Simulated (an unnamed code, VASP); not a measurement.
One calculation of CsBr, two programs

Contents of INCAR:

```
SYSTEM = CsBr
PREC = Accurate
ENCUT = 500
EDIFF = 1E-6
ISMEAR = -1
SIGMA = 0.02
LREAL = .FALSE.
LASPH = .TRUE.
NELM = 120
ALGO = Normal
ISIF = 2
LWAVE = .FALSE.
LCHARG = .FALSE.
GGA = PS
NBANDS = 15
GGA_COMPAT = .FALSE.
```

KPOINTS

```
Automatic mesh
0
G
  6 6 6
  0 0 0
```

Contents of POSCAR:

```
CsBr
1.0
    4.3256222200      0.0000000000      0.0000000000
    0.0000000000      4.3256222200      0.0000000000
    0.0000000000      0.0000000000      4.3256222200
Cs Br
1 1
Direct
    0.0000000000      0.0000000000      0.0000000000
    0.5000000000      0.5000000000      0.5000000000
```

The input input.yaml:

```yaml
crystal:
  lattice:
    - [4.32562222, 0.0, 0.0]
    - [0.0, 4.32562222, 0.0]
    - [0.0, 0.0, 4.32562222]
  atoms:
    - { symbol: Cs, position: [0.0, 0.0, 0.0] }
    - { symbol: Br, position: [0.5, 0.5, 0.5] }
kpoints:
  mp_grid: { grid: [6, 6, 6] }
scf:
  occupations: { method: fermi_dirac, width: 0.02 }
hamiltonian:
  xc: pbesol
  pseudopotentials: { kind: all_electron, lapw: { basis_error: 0.001 } }
output:
  forces: true
  stress: true
  eigenvalues: true
```

Alike in both runs: task single point; functional PBEsol; k mesh 6 × 6 × 6; occupations fermi-dirac, width 0.02 eV; no spin polarisation.

|  | VASP | unnamed code |
| --- | --- | --- |
| version | VASP 6.6.1 | unnamed code |
| potentials or method | VASP PAW PBE potentials, release 64 (Cs_sv, Br), cutoff 500 eV | all-electron LAPW, scalar-relativistic |

The unnamed code gave:

- gap on the k mesh at the Fermi level (eV): 4.23
- least direct gap on the mesh (eV): 4.24
- pressure (GPa): -0.8

Question: What did VASP give for the same quantities?

Answer: gap on the k mesh at the Fermi level (eV): 4.22; least direct gap on the mesh (eV): 4.23; pressure (GPa): -0.7.

VASP's potentials were made for PBE, not for PBEsol. The unnamed code ran all-electron here, and VASP with PAW potentials.

Spin-orbit coupling is off throughout.

Run times:

|  | VASP | unnamed code |
| --- | --- | --- |
| wall time | not given | 5.8 s |
| run on | 1 core | 1 thread |
| processor | Intel Xeon Platinum 8559C (Emerald Rapids) | Intel Xeon at 2.7 GHz |
| launch command | `mpirun -np 1 vasp_std > vasp.out` | `dft run input.yaml --threads 1 --pin off --max-ram 3072MiB --backend cpu --events-out ev --progress --plain --runs-dir out` |

Each run was timed once on a host shared with other jobs, which can slow it. A time includes anything else that the run computed. The unnamed code was a development build. These times show the scale of the cost.
